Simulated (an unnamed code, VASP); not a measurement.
**ScAl2Sb2As: VASP beside the unnamed code**

INCAR

```
ALGO = Normal
EDIFF = 1E-6
EDIFFG = -0.04
ENCUT = 600
GGA = PE
IBRION = 2
ISIF = 3
ISMEAR = 0
LASPH = T
LCHARG = F
LREAL = F
LWAVE = F
NELM = 100
NSW = 90
PREC = Accurate
SIGMA = 0.1
```

File KPOINTS:

```
k-points
0
Gamma
  4 4 6
```

File POSCAR:

```
ScAl2Sb2As
1.0
    3.2510521100     -5.4888293200      0.0000000000
    3.2510521100      5.4888293200      0.0000000000
    0.0000000000      0.0000000000      3.4756640700
Sc Al Sb As
1 2 2 1
Direct
    0.0000000000      0.0000000000      0.0000000000
    0.5000000000      0.0000000000      0.5000000000
    0.0000000000      0.5000000000      0.5000000000
    0.6717090000      0.3282910000      0.0000000000
    0.3282910000      0.6717090000      0.0000000000
    0.5000000000      0.5000000000      0.5000000000
```

Input for the unnamed code:

```yaml
crystal:
  lattice:
    - [3.25105211, -5.48882932, 0.0]
    - [3.25105211, 5.48882932, 0.0]
    - [0.0, 0.0, 3.47566407]
  atoms:
    - { symbol: Sc, position: [0.0, 0.0, 0.0] }
    - { symbol: Al, position: [0.5, 0.0, 0.5] }
    - { symbol: Al, position: [0.0, 0.5, 0.5] }
    - { symbol: Sb, position: [0.671709, 0.328291, 0.0] }
    - { symbol: Sb, position: [0.328291, 0.671709, 0.0] }
    - { symbol: As, position: [0.5, 0.5, 0.5] }
basis:
  ecutwfc: 420
kpoints:
  mp_grid: { grid: [4, 4, 6] }
hamiltonian:
  xc: pbe
scf:
  occupations: { method: gaussian, width: 0.1 }
  lower_state_search: "off"
output:
  forces: true
  stress: true
  eigenvalues: true
relax:
  adjacent_minimum: "off"
  f_tol: 0.04
  max_steps: 70
  cell: { stress_tol: 0.4 }
```

Change from the starting cell: species swapped into the CeB2Ru2Rh type (Cmmm, No. 65).

Alike in both runs: task relaxation of cell and atoms; functional PBE; k mesh 4 × 4 × 6; occupations gaussian, width 0.1 eV; no spin polarisation.

```csv
,VASP,unnamed code
version,VASP 6.6.1,unnamed code
potentials or method,"VASP PAW PBE potentials, release 64 (Sc_sv, Al, Sb, As)","scalar-relativistic, plane waves, PAW"
plane-wave cutoff (eV),600,420
valence electrons in the cell,32,62
```

|  | VASP | unnamed code | unnamed code less VASP |
| --- | --- | --- | --- |
| gap on the k mesh at the Fermi level, each at its own relaxed structure (eV) | none | none | - |
| relaxed volume (Å³/atom) | 23.56 | 25.94 | +2.381 |
| relaxed length of the cell vector where the two differ most in proportion (Å) | 5.601 | 4.091 | -1.5103 |

A gap of «none» marks a metal or a gap that the smearing closes. One of these differences is far larger than is usual between the two programs; its cause wasn't traced. VASP's potentials hold 32 valence electrons a cell and the unnamed code's 62, so a difference there can come from the potentials and not from the codes.

Neither program's run includes spin-orbit coupling.

Cost of the runs:

|  | VASP | unnamed code |
| --- | --- | --- |
| wall time | not given | 69 s |
| run on | 1 core | 1 thread |
| processor | virtual AMD Turin | Intel Xeon Gold 6455B (Sapphire Rapids) |
| launch command | `mpirun -np 1 vasp_std > vasp.out` | `dft run input.yaml --threads 1 --pin off --max-ram 2560MiB --backend cpu --events-out ev --progress --plain --runs-dir out` |

Each time is that of a single run on a host shared with other jobs, which can slow it. The unnamed code's time covers its whole relaxation, of 13 steps. The unnamed code was a development build. These times show the scale of the cost.
